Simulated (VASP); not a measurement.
Here is a VASP 6.6.1 calculation.

The input INCAR:

```
PREC     = Accurate       # precision mode
ENCUT    = 500            # plane-wave cutoff, eV
EDIFF    = 1E-6           # SCF threshold, eV
ISMEAR   = 0              # smearing method
SIGMA    = 0.1            # smearing width, eV
LREAL    = False          # projectors in reciprocal space
LASPH    = True           # aspherical terms in the spheres
NELM     = 200            # most SCF steps
ALGO     = Normal         # electronic algorithm
ISIF     = 2              # what is computed and relaxed
LWAVE    = False          # write WAVECAR
LCHARG   = False          # write CHGCAR
ISPIN    = 2              # spin polarisation
MAGMOM   = 0 2 2 2 0 0 0  # initial moments
LORBIT   = 11             # projections on sites
LMAXMIX  = 6              # l up to which the mixer works
GGA      = PE             # functional
NBANDS   = 46             # bands
GGA_COMPAT= False
```

File KPOINTS:

```
regular mesh
0
Gamma
  4 4 4
```

The input POSCAR:

```
LaV3As3
1.0
    5.2020206320      0.0000000000      0.0000000000
    0.0000000000      5.2020206320      0.0000000000
    0.0000000000      0.0000000000      5.2020206320
La V As
1 3 3
Direct
    0.5000000000      0.5000000000      0.5000000000
    0.5000000000      0.5000000000      0.0000000000
    0.0000000000      0.5000000000      0.5000000000
    0.5000000000      0.0000000000      0.5000000000
    0.5000000000      0.0000000000      0.0000000000
    0.0000000000      0.5000000000      0.0000000000
    0.0000000000      0.0000000000      0.5000000000
```

Potentials or basis: VASP PAW PBE potentials, release 64 (La, V_sv, As).

The run is started by

```console
$ cat potpaw_PBE.64/La/POTCAR potpaw_PBE.64/V_sv/POTCAR potpaw_PBE.64/As/POTCAR > POTCAR
$ mpirun -np 1 vasp_std > vasp.out
```

**Question.** What does it give for the net moment?

**Answer.** 3.90 μB per cell.

**Question.** What does it give for the pressure?

**Answer.** -0.1 GPa.

**Question.** What does it give for the site moments?

**Answer.** La +0.18; V +1.29; As -0.11 μB.

Timing: the PBE single point behind this (7 atoms in its input) took 10 min of wall time on one MPI rank of Intel Xeon 8259CL. The host was shared with other jobs, which can slow a run.
